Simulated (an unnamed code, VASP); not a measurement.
## AlP: VASP beside the unnamed code

Contents of INCAR:

```
  ALGO = Normal
  EDIFF = 1E-6
  ENCUT = 500
  GGA = PS
  GGA_COMPAT = F
  ISIF = 2
  ISMEAR = 0
  LASPH = T
  LCHARG = F
  LREAL = F
  LWAVE = F
  NBANDS = 11
  NELM = 120
  PREC = Accurate
  SIGMA = 0.01
```

KPOINTS

```
k-points
0
Gamma
  8 8 8
```

File POSCAR:

```
AlP
1.0
    0.0000000000      2.7351224707      2.7351224707
    2.7351224707      0.0000000000      2.7351224707
    2.7351224707      2.7351224707      0.0000000000
Al P
1 1
Direct
    0.0018280717      0.0018280717      0.0018280717
    0.7500000000      0.7500000000      0.7500000000
```

Input for the unnamed code:

```yaml
crystal:
  lattice:
    - [0.0, 2.73512247073, 2.73512247073]
    - [2.73512247073, 0.0, 2.73512247073]
    - [2.73512247073, 2.73512247073, 0.0]
  atoms:
    - { symbol: Al, position: [0.001828071706, 0.001828071706, 0.001828071706] }
    - { symbol: P, position: [0.75, 0.75, 0.75] }
kpoints:
  mp_grid: { grid: [8, 8, 8] }
scf:
  occupations: { method: fixed }
  convergence: { dr2_threshold: 1.0e-10 }
hamiltonian:
  xc: pbesol
  pseudopotentials: { kind: paw }
output:
  forces: true
  stress: true
  eigenstates:
    kpoints:
      - [0.0, 0.0, 0.0]
      - [0.0, -0.5, -0.5]
      - [-0.5, 0.0, -0.5]
      - [-0.5, -0.5, 0.0]
      - [0.0, 0.5, 0.0]
      - [0.5, 0.0, 0.0]
      - [0.0, 0.0, 0.5]
      - [0.5, 0.5, 0.5]
  eigenvalues: true
```

Change from the starting cell: atom 1 moved by [0.01, 0.01, 0.01] A, PAW files.

Alike in both runs: task single point; functional PBEsol; k mesh 8 × 8 × 8; no spin polarisation.

```csv
,VASP,unnamed code
version,VASP 6.6.1,unnamed code
potentials or method,"VASP PAW PBE potentials, release 64 (Al, P)","PAW with the unnamed code's default frozen-core files, scalar-relativistic"
plane-wave cutoff (eV),500,420
occupations,"gaussian, width 0.01 eV",fixed
valence electrons in the cell,8,8
```

|  | VASP | unnamed code | unnamed code less VASP |
| --- | --- | --- | --- |
| gap on the k mesh at the Fermi level (eV) | 1.39 | 1.40 | +0.002 |
| pressure (GPa) | 0.1 | 0.0 | -0.03 |
| traceless stress, the component that is largest in VASP (GPa) | -0.32 | -0.32 | +0.001 |
| rms of the force components (eV/Å) | 0.097 | 0.097 | 0.0000 |

VASP's potentials were made for PBE, not for PBEsol. Atom by atom the forces differ by 0.000 eV/Å (rms over components).

Cost of the runs:

|  | VASP | unnamed code |
| --- | --- | --- |
| wall time | not given | 1.7 s |
| run on | 1 core | 1 thread |
| processor | Intel Xeon Platinum 8375C (Ice Lake) | Intel Xeon 6975P-C (Granite Rapids) |
| launch command | `mpirun -np 1 vasp_std > vasp.out` | `dft run input.yaml --threads 1 --pin off --max-ram 3072MiB --backend cpu --events-out ev --progress --plain --runs-dir out` |

Each run was timed once on a host shared with other jobs, which can slow it. A time includes anything else that the run computed. The unnamed code was a development build.
